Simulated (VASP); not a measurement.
**GdO: single point with PBE+U**

The system is GdO.

```
CELL_PARAMETERS angstrom
-0.01989 2.73934 2.67153
2.68181 -0.01746 2.66910
2.68785 2.74295 -0.02351
ATOMIC_POSITIONS crystal
Gd 0.00624 0.99599 0.01996
O 0.24376 0.25401 0.23004
```

This cell differs from its parent crystal: atoms moved at random and the cell strained at random.

```yaml
Program: VASP 6.6.1
Task: single point
Functional: PBE
Potentials_or_basis: VASP PAW PBE potentials, release 64 (Gd, O)
Cutoff: 520 eV
k_mesh: 10 × 10 × 10
Occupations: gaussian, width 0.05 eV
Spin: collinear spin, ferromagnetic start
Starting_moments: "[7.62, 0.01] μB"
Hubbard_terms: Gd f U = 6.0 eV
```

```yaml
Pressure: 0.3 GPa
Largest_force: 0.720 eV/Å
Net_moment: 7.88 μB per cell
Site_moments: Gd +7.06; O -0.00 μB
Valence_electrons_inside_the_program's_atomic_spheres: Gd 15.17; O 5.00
```

Forces on the atoms (eV/Å):
```
Gd  -0.383 -0.527 -0.308
O    0.383  0.527  0.308
```

Stress tensor (GPa, compression positive):
```
 0.62  1.65  2.57
 1.65 -0.76  1.77
 2.57  1.77  0.97
```

Levels at points of the mesh, in eV from the Fermi level:
Spin up:
| k point | band 13 | band 14 | band 15 | band 16 | band 17 | band 18 | band 19 | band 20 |
| --- | --- | --- | --- | --- | --- | --- | --- | --- |
| (0.00, 0.00, 0.00) | -5.80 | -5.76 | -5.53 | -2.57 | 2.09 | 2.40 | 3.70 | 4.26 |
| (0.50, 0.00, 0.00) | -5.60 | -5.47 | -5.21 | 0.07 | 1.85 | 2.53 | 2.84 | 4.20 |
| (0.00, 0.50, 0.00) | -5.53 | -5.35 | -5.12 | -0.17 | 1.69 | 2.54 | 2.77 | 3.94 |
| (0.50, 0.50, 0.00) | -6.27 | -4.64 | -4.57 | -1.07 | 0.86 | 3.81 | 4.20 | 4.36 |
| (0.00, 0.00, 0.50) | -5.63 | -5.55 | -5.37 | 0.28 | 2.11 | 2.62 | 2.79 | 4.51 |
| (0.50, 0.00, 0.50) | -6.29 | -4.67 | -4.48 | -1.30 | 0.99 | 3.83 | 4.12 | 4.51 |
| (0.00, 0.50, 0.50) | -6.28 | -4.65 | -4.55 | -1.13 | 0.91 | 3.81 | 4.16 | 4.43 |
| (0.50, 0.50, 0.50) | -5.38 | -5.12 | -5.03 | -0.62 | 1.65 | 2.25 | 2.71 | 3.76 |
Spin down:
| k point | band 4 | band 5 | band 6 | band 7 | band 8 | band 9 | band 10 | band 11 | band 12 | band 13 |
| --- | --- | --- | --- | --- | --- | --- | --- | --- | --- | --- |
| (0.00, 0.00, 0.00) | -20.83 | -19.32 | -5.63 | -5.62 | -5.44 | -1.26 | 2.57 | 2.58 | 2.62 | 2.88 |
| (0.50, 0.00, 0.00) | -20.93 | -18.27 | -5.42 | -5.22 | -5.05 | 1.32 | 2.30 | 2.46 | 2.54 | 2.80 |
| (0.00, 0.50, 0.00) | -20.90 | -18.11 | -5.29 | -5.20 | -4.97 | 1.18 | 2.23 | 2.37 | 2.53 | 2.80 |
| (0.50, 0.50, 0.00) | -21.09 | -17.82 | -6.11 | -4.54 | -4.49 | 0.80 | 1.31 | 2.65 | 2.73 | 2.74 |
| (0.00, 0.00, 0.50) | -20.93 | -18.49 | -5.48 | -5.26 | -5.16 | 1.42 | 2.42 | 2.54 | 2.56 | 2.79 |
| (0.50, 0.00, 0.50) | -21.05 | -17.88 | -6.12 | -4.53 | -4.45 | 0.49 | 1.51 | 2.67 | 2.69 | 2.75 |
| (0.00, 0.50, 0.50) | -21.08 | -17.85 | -6.11 | -4.53 | -4.49 | 0.69 | 1.41 | 2.65 | 2.71 | 2.75 |
| (0.50, 0.50, 0.50) | -20.92 | -17.86 | -5.12 | -5.04 | -4.94 | 0.81 | 2.17 | 2.30 | 2.46 | 2.81 |

Eigenvalues of the final occupation matrices:
```csv
site,spin,trace,eigenvalues
site 1 f,1,6.95,0.99 0.99 0.99 0.99 0.99 0.99 1.00
site 1 f,2,0.03,0.00 0.00 0.00 0.00 0.00 0.00 0.01
```

It took 72 min on 1 thread of Oxide Virtual Turin-like Processor (shared host), peak memory 0.77 GiB.

Caveat: the cell differs from its parent crystal (atoms moved at random and the cell strained at random); spin-orbit coupling is left out, which moves the levels of the heavy elements; a cell with one magnetic atom can't hold antiferromagnetic order, which such compounds often take. The state reached can hang on the start; a lower one may exist.
